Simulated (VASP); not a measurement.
# Cs3InO2 (P4mm) in VASP: single point with PBE

Aim: the single point of Cs3InO2 with PBE.

All numbers are computed with VASP 6.6.1; they aren't measurements. Logs are shortened: lines on timing, memory, paths and dates and some standing lists are left out, and cuts for length are marked.

## 1. The cell of the first run

Symmetry: P4mm, No. 99, tetragonal system. Conventional cell: a = 5.664 Å, b = 5.664 Å, c = 6.902 Å, α = 90.00°, β = 90.00°, γ = 90.00°. Within 3.3 Å of Cs (site symmetry 4mm) lie 1 O at 2.51 Å. Cs (site symmetry 2mm) has 4 O at 3.02 to 3.26 Å and 4 Cs at 4.00 Å within 4.1 Å. Within 2.6 Å of In (site symmetry 4mm) lie 1 O at 1.99 Å. Within 3.3 Å of O (site symmetry 4mm) lie 5 Cs at 2.51 to 3.02 Å. Within 2.6 Å of O (site symmetry 4mm) lie 1 In at 1.99 Å.

The cell was generated, and may not be a known phase.

## 2. Single point, PBE

File INCAR:

```
PREC = Accurate
ENCUT = 600
EDIFF = 1E-6
ISMEAR = 0
SIGMA = 0.15
LREAL = False
LASPH = True
NELM = 120
ALGO = Normal
ISIF = 2
LWAVE = False
LCHARG = False
GGA = PE
NBANDS = 35
GGA_COMPAT = False
```

File KPOINTS:

```
regular mesh
0
Gamma
  2 2 2
```

File POSCAR:

```
Cs3InO2
1.0
    5.6635244910      0.0000000000      0.0000000000
    0.0000000000      5.6635244910      0.0000000000
    0.0000000000      0.0000000000      6.9016357589
Cs In O
3 1 2
Direct
    0.5000000000      0.5000000000      1.1660572266
    0.0000000000      0.5000000000      0.6831448662
    0.5000000000      0.0000000000      0.6831448662
    0.0000000000      0.0000000000      0.2052716879
    0.5000000000      0.5000000000      0.5297502350
    0.0000000000      0.0000000000     -0.0827332619
```

Potentials or basis: VASP PAW PBE potentials, release 64 (Cs_sv, In_d, O).

The run is started by

```sh
cat potpaw_PBE.64/Cs_sv/POTCAR potpaw_PBE.64/In_d/POTCAR potpaw_PBE.64/O/POTCAR > POTCAR
mpirun -np 1 vasp_std > vasp.out
```

OUTCAR:

```text
PREC = Accurate
   ENCUT = 600
   EDIFF = 1E-6
   ISMEAR = 0
   LREAL = False
   LASPH = True
   NELM = 120
   ISIF = 2
   GGA = PE

 ion  position               nearest neighbor table
   1  0.500  0.500  0.166-   5 2.51
   2  0.000  0.500  0.683-
   3  0.500  0.000  0.683-
   4  0.000  0.000  0.205-   6 1.99
   5  0.500  0.500  0.530-   1 2.51
   6  0.000  0.000  0.917-   4 1.99

  LATTYP: Found a simple tetragonal cell.
 ALAT       =     5.6635244910
 C/A-ratio  =     1.2186114441

  Lattice vectors:

 A1 = (   5.6635244910,   0.0000000000,   0.0000000000)
 A2 = (   0.0000000000,   5.6635244910,   0.0000000000)
 A3 = (   0.0000000000,   0.0000000000,   6.9016357589)

Analysis of symmetry for initial positions (statically):
=====================================================================
 Subroutine PRICEL returns:
 Original cell was already a primitive cell.

 Routine SETGRP: Setting up the symmetry group for a
 simple tetragonal supercell.

 Subroutine GETGRP returns: Found  8 space group operations
 (whereof  8 operations were pure point group operations)
 out of a pool of 16 trial point group operations.

The static configuration has the point symmetry C_4v.

Analysis of symmetry for dynamics (positions and initial velocities):
=====================================================================
 Subroutine PRICEL returns:
 Original cell was already a primitive cell.

 Routine SETGRP: Setting up the symmetry group for a
 simple tetragonal supercell.

 Subroutine GETGRP returns: Found  8 space group operations
 (whereof  8 operations were pure point group operations)
 out of a pool of 16 trial point group operations.

The dynamic configuration has the point symmetry C_4v.

 Subroutine INISYM returns: Found  8 space group operations
 (whereof  8 operations are pure point group operations),
 and found     1 'primitive' translations

----------------------------------------------------------------------------------------

                                     Primitive cell

  volume of cell :     221.3735

  direct lattice vectors                    reciprocal lattice vectors
     5.663524491  0.000000000  0.000000000     0.176568496  0.000000000  0.000000000
     0.000000000  5.663524491  0.000000000     0.000000000  0.176568496  0.000000000
     0.000000000  0.000000000  6.901635759     0.000000000  0.000000000  0.144893187

  length of vectors
     5.663524491  5.663524491  6.901635759     0.176568496  0.176568496  0.144893187

  position of ions in fractional coordinates (direct lattice)
     0.500000000  0.500000000  0.166057227
     0.000000000  0.500000000  0.683144866
     0.500000000  0.000000000  0.683144866
     0.000000000  0.000000000  0.205271688
     0.500000000  0.500000000  0.529750235
     0.000000000  0.000000000  0.917266738

  ion indices of the primitive-cell ions
   primitive index   ion index
                 1           1
                 2           2
                 3           3
                 4           4
                 5           5
                 6           6

----------------------------------------------------------------------------------------

 KPOINTS: regular mesh

Automatic generation of k-mesh.
 Grid dimensions read from file:
 generate k-points for:    2    2    2

 Generating k-lattice:

  Cartesian coordinates                     Fractional coordinates (reciprocal lattice)
     0.088284248  0.000000000  0.000000000     0.500000000  0.000000000  0.000000000
     0.000000000  0.088284248  0.000000000     0.000000000  0.500000000  0.000000000
     0.000000000  0.000000000  0.072446593     0.000000000  0.000000000  0.500000000

  Length of vectors
     0.088284248  0.088284248  0.072446593

  Shift w.r.t. Gamma in fractional coordinates (k-lattice)
     0.000000000  0.000000000  0.000000000

 Subroutine IBZKPT returns following result:
 ===========================================

 Found      6 irreducible k-points:

 Following reciprocal coordinates:
            Coordinates               Weight
  0.000000  0.000000  0.000000      1.000000
  0.500000  0.000000  0.000000      2.000000
  0.500000  0.500000  0.000000      1.000000
  0.000000  0.000000  0.500000      1.000000
  0.500000  0.000000  0.500000      2.000000
  0.500000  0.500000  0.500000      1.000000
   k-points           NKPTS =      6   k-points in BZ     NKDIM =      6   number of bands    NBANDS=     35
   number of dos      NEDOS =    301   number of ions     NIONS =      6
   total plane-waves  NPLWV = 129024
   dimension x,y,z NGX =    48 NGY =   48 NGZ =   56
   dimension x,y,z NGXF=    96 NGYF=   96 NGZF=  112
   ions per type =               3   1   2
   NGX,Y,Z   is equivalent  to a cutoff of  14.09, 14.09, 13.49 a.u.
   NGXF,Y,Z  is equivalent  to a cutoff of  28.18, 28.18, 26.98 a.u.
 SYSTEM =  unknown system
   PREC   = accura    normal or accurate (medium, high low for compatibility)
   ISTART =      0    job   : 0-new  1-cont  2-samecut
   ICHARG =      2    charge: 1-file 2-atom 10-const
   ISPIN  =      1    spin polarized calculation?
   LNONCOLLINEAR =      F non collinear calculations
   LSORBIT =      F    spin-orbit coupling
   LASPH  =      T    aspherical Exc in radial PAW
   ENCUT  =  600.0 eV  44.10 Ry    6.64 a.u.  11.31 11.31 13.78*2*pi/ulx,y,z
   NELM   =    120;   NELMIN=  2; NELMDL= -5     # of ELM steps
   EDIFF  = 0.1E-05   stopping-criterion for ELM
   LREAL  =      F    real-space projection
   EDIFFG = 0.1E-04   stopping-criterion for IOM
   NSW    =      0    number of steps for IOM
   IBRION =     -1    ionic relax: 0-MD 1-quasi-New 2-CG
   NFREE  =      0    steps in history (QN), initial steepest desc. (CG)
   ISIF   =      2    stress and relaxation
   ISYM   =      2    0-nonsym 1-usesym 2-fastsym
   POTIM  = 0.5000    time-step for ionic-motion
   TEBEG  =    0.0;   TEEND  =   0.0 temperature during run
   PSTRESS=    0.0 pullay stress
   NELECT =      52.0000    total number of electrons
   NUPDOWN=      -1.0000    fix difference up-down
   EMIN   =  10.00;   EMAX   =-10.00  energy-range for DOS
   EFERMI =   0.00;   METHOD = LEGACY
   ISMEAR =     0;   SIGMA  =   0.15  broadening in eV -4-tet -1-fermi 0-gaus
   EFERMI_NEDOS =   21; number of points for ismear=-14 and -15
   IALGO  =     38    algorithm
   IMIX   =      4    mixing-type and parameters
     AMIX     =   0.40;   BMIX     =  1.00
     AMIX_MAG =   1.60;   BMIX_MAG =  1.00
  volume/ion in A,a.u.               =      36.90       248.98
  Fermi-wavevector in a.u.,A,eV,Ry     =   1.010107  1.908826 13.882246  1.020316
  Thomas-Fermi vector in A             =   2.143076
   LORBIT       =      0    0 simple, 1 ext, 2 COOP (PROOUT), +10 PAW based schemes
   GGA     = PE    functional components
   LHFCALC =     F    Hartree Fock is set to
   AEXX    =    0.0000 exact exchange contribution
   IVDW    =     0    specifies the selected vdW correction
   LEPSILON=     F    determine dielectric tensor
   LRPA    =     F    only Hartree local field effects (RPA)
 non-spin polarized calculation
 Gauss-broadening in eV      SIGMA  =   0.15
  energy-cutoff  :      600.00
  volume of cell :      221.37
 maximum number of plane-waves:      7430
 NGX is ok and might be reduce to    48

 number of electron      52.0000014 magnetization

 Free energy of the ion-electron system (eV)
  ---------------------------------------------------
  ext. energy  EPLUGINS =         0.00000000
  ---------------------------------------------------
  free energy    TOTEN  =       -20.27447916 eV

  energy without entropy =      -20.24538830  energy(sigma->0) =      -20.25993373

 E-fermi :   1.8660     XC(G=0):  -7.7068

 val. band max:        1.7955223995   @ k =   0.5000   0.5000   0.0000
 cond. band min:       1.9706823034   @ k =   0.5000   0.0000   0.0000
 fundamental gap:      0.1751599039
 Fermi energy:         1.8660446051

 k-point     1 :       0.0000    0.0000    0.0000
  band No.  band energies     occupation
      1     -20.3376      2.00000
      2     -19.7722      2.00000
      3     -19.5785      2.00000
      4     -15.6109      2.00000
      5     -12.9816      2.00000
      6     -12.9465      2.00000
[... 27 lines left out ...]
     34       5.9940      0.00000
     35       6.1695      0.00000

 k-point     2 :       0.5000    0.0000    0.0000
  band No.  band energies     occupation
      1     -20.3332      2.00000
      2     -19.6746      2.00000
      3     -19.6737      2.00000
      4     -15.6185      2.00000
      5     -13.0220      2.00000
      6     -12.9484      2.00000
[... 27 lines left out ...]
     34       6.5301      0.00000
     35       7.0230      0.00000

 k-point     3 :       0.5000    0.5000    0.0000
  band No.  band energies     occupation
      1     -20.3298      2.00000
      2     -19.6701      2.00000
      3     -19.6701      2.00000
      4     -15.6272      2.00000
      5     -13.0665      2.00000
      6     -12.9457      2.00000
[... 27 lines left out ...]
     34       6.4421      0.00000
     35       6.4421      0.00000

 k-point     4 :       0.0000    0.0000    0.5000
  band No.  band energies     occupation
      1     -20.3327      2.00000
      2     -19.7778      2.00000
      3     -19.5785      2.00000
      4     -15.6107      2.00000
      5     -12.9849      2.00000
      6     -12.9465      2.00000
[... 27 lines left out ...]
     34       6.2002      0.00000
     35       6.4334      0.00000

 k-point     5 :       0.5000    0.0000    0.5000
  band No.  band energies     occupation
      1     -20.3308      2.00000
      2     -19.6763      2.00000
      3     -19.6743      2.00000
      4     -15.6176      2.00000
      5     -13.0306      2.00000
      6     -12.9484      2.00000
[... 27 lines left out ...]
     34       6.7345      0.00000
     35       7.2238      0.00000

 k-point     6 :       0.5000    0.5000    0.5000
  band No.  band energies     occupation
      1     -20.3293      2.00000
      2     -19.6700      2.00000
      3     -19.6700      2.00000
      4     -15.6253      2.00000
      5     -13.0809      2.00000
      6     -12.9458      2.00000
[... 27 lines left out ...]
     34       6.4897      0.00000
     35       6.4897      0.00000

------------------------ aborting loop because EDIFF is reached ----------------------------------------

  FORCE on cell =-STRESS in cart. coord.  units (eV):
  Direction    XX          YY          ZZ          XY          YZ          ZX
  --------------------------------------------------------------------------------------
  -------------------------------------------------------------------------------------
  Total       -0.1749656     -0.1749656      0.4477110      0.0000000      0.0000000      0.0000000
  in kB       -1.2663032     -1.2663032      3.2402816      0.0000000      0.0000000      0.0000000
  external PRESSURE =       0.2358918 kB  Pullay stress =       0.0000000 kB

 VOLUME and BASIS-vectors are now :
 -----------------------------------------------------------------------------
  energy-cutoff  :      600.00
  volume of cell :      221.37
      direct lattice vectors                 reciprocal lattice vectors
     5.663524491  0.000000000  0.000000000     0.176568496  0.000000000  0.000000000
     0.000000000  5.663524491  0.000000000     0.000000000  0.176568496  0.000000000
     0.000000000  0.000000000  6.901635759     0.000000000  0.000000000  0.144893187

 POSITION                                       TOTAL-FORCE (eV/Angst)
 -----------------------------------------------------------------------------------
      2.83176      2.83176      1.14607         0.000000     -0.000000     -0.120860
      0.00000      2.83176      4.71482         0.000000     -0.000000     -0.025457
      2.83176      0.00000      4.71482         0.000000      0.000000     -0.025457
      0.00000      0.00000      1.41671         0.000000      0.000000      0.063000
      2.83176      2.83176      3.65614         0.000000      0.000000      0.151609
      0.00000      0.00000      6.33064        -0.000000      0.000000     -0.042835
 -----------------------------------------------------------------------------------
    total drift:                                0.000000      0.000000     -0.000955

  FREE ENERGIE OF THE ION-ELECTRON SYSTEM (eV)
  ---------------------------------------------------
  free  energy   TOTEN  =       -20.2744791567 eV

  energy  without entropy=      -20.2453883024  energy(sigma->0) =      -20.25993373
```

Wall time 64 s (1 thread of Intel Xeon 8481C, shared host); peak memory 0.37 GiB.

Results:

| Property | Result |
| --- | --- |
| Free energy | -20.2745 eV |
| Pressure | 0.0 GPa |
| Largest force | 0.152 eV/Å |
| Band gap on the k mesh | 0.18 eV (least direct gap 0.29 eV) |

Forces in eV/Å, atoms in the order of the input:
```
Cs   0.000  0.000 -0.121
Cs   0.000  0.000 -0.025
Cs   0.000  0.000 -0.025
In   0.000  0.000  0.063
O    0.000  0.000  0.152
O    0.000  0.000 -0.043
```

Caveat: the k points lie up to 0.55 Å⁻¹ apart; spin-orbit coupling is left out, which moves the levels of the heavy elements. A k mesh can miss the band edges.
